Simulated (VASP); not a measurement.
# LaLuAs2: single point with PBE

LaLuAs2:

```
La As Lu
1.0
     8.44981    0.00000    0.00000
     0.00000    8.44981    0.00000
     0.00000    0.00000    5.95442
La As Lu
4 8 4
Direct
  0.99732 0.99433 0.00140
  0.00236 0.49872 0.00112
  0.48974 0.99409 0.00081
  0.50388 0.50531 0.99674
  0.98987 0.99960 0.49357
  0.25029 0.24609 0.00397
  0.99767 0.49522 0.50848
  0.24636 0.74986 0.00128
  0.49635 0.99470 0.51026
  0.74844 0.25907 0.99756
  0.50130 0.50865 0.50915
  0.74962 0.75579 0.99491
  0.24970 0.25001 0.49691
  0.25264 0.74919 0.49834
  0.75536 0.25596 0.49893
  0.75308 0.74713 0.50153
```

```json
{
 "Program": "VASP 6.6.1",
 "Task": "single point",
 "Functional": "PBE",
 "Potentials or basis": "VASP PAW PBE potentials, release 64 (La, As, Lu)",
 "Cutoff": "520 eV",
 "k mesh": "2 × 2 × 2",
 "Occupations": "fermi-dirac, width 0.086 eV",
 "Spin": "no spin polarisation",
 "Dipole correction": "no",
 "Further INCAR settings": "LREAL = Auto; ALGO = Normal; EDIFF = 1e-07; NBANDS = 106"
}
```

```yaml
Pressure: 0.5 GPa
Largest_force: 0.897 eV/Å
Band_gap_on_the_k_mesh: 0.23 eV
```

Forces in eV/Å, atoms in the order of the input:
```
La  -0.022  0.460 -0.270
La  -0.120 -0.005  0.207
La   0.650  0.552  0.278
La  -0.261 -0.456  0.476
As   0.177  0.091  0.346
As   0.021  0.288 -0.077
As   0.170  0.093 -0.369
As  -0.029 -0.087 -0.001
As   0.026  0.126 -0.465
As  -0.071 -0.491  0.090
As  -0.179 -0.226 -0.590
As   0.057 -0.283  0.168
Lu   0.027 -0.043  0.143
Lu  -0.082  0.006  0.086
Lu  -0.225 -0.218  0.034
Lu  -0.137  0.195 -0.055
```

Stress tensor (GPa, compression positive):
```
 0.28  0.16 -0.01
 0.16  0.26  0.01
-0.01  0.01  0.85
```

Levels at points of the mesh, in eV from the valence-band top:
| k point | band 89 | band 90 | band 91 | band 92 | band 93 | band 94 | band 95 | band 96 |
| --- | --- | --- | --- | --- | --- | --- | --- | --- |
| (0.00, 0.00, 0.00) | -0.22 | -0.20 | -0.15 | 0.00 | 0.23 | 0.25 | 0.28 | 1.60 |
| (0.50, 0.00, 0.00) | -0.86 | -0.78 | -0.52 | -0.43 | 1.01 | 1.02 | 1.09 | 1.20 |
| (0.00, 0.50, 0.00) | -0.85 | -0.78 | -0.51 | -0.43 | 0.98 | 1.05 | 1.12 | 1.16 |
| (0.50, 0.50, 0.00) | -0.35 | -0.34 | -0.32 | -0.27 | 0.45 | 0.45 | 0.49 | 0.57 |
| (0.00, 0.00, 0.50) | -0.69 | -0.67 | -0.34 | -0.32 | 0.41 | 0.63 | 2.12 | 2.13 |
| (0.50, 0.00, 0.50) | -1.34 | -1.33 | -1.26 | -1.22 | 1.60 | 1.68 | 1.73 | 1.81 |
| (0.00, 0.50, 0.50) | -1.38 | -1.35 | -1.22 | -1.19 | 1.56 | 1.70 | 1.74 | 1.82 |
| (0.50, 0.50, 0.50) | -1.13 | -1.11 | -1.09 | -1.05 | 2.31 | 2.35 | 2.38 | 2.39 |

It took 15 min on 1 thread of Intel(R) Xeon(R) Platinum 8488C (Sapphire Rapids), on a shared host, peak memory 0.6 GiB.

Caveat: the k points lie up to 0.53 Å⁻¹ apart; the atoms stand as in a frame of molecular dynamics; semilocal functionals underestimate gaps, and a narrow one can read as zero; spin-orbit coupling is left out, which moves the levels of the heavy elements. A k mesh can miss the band edges.
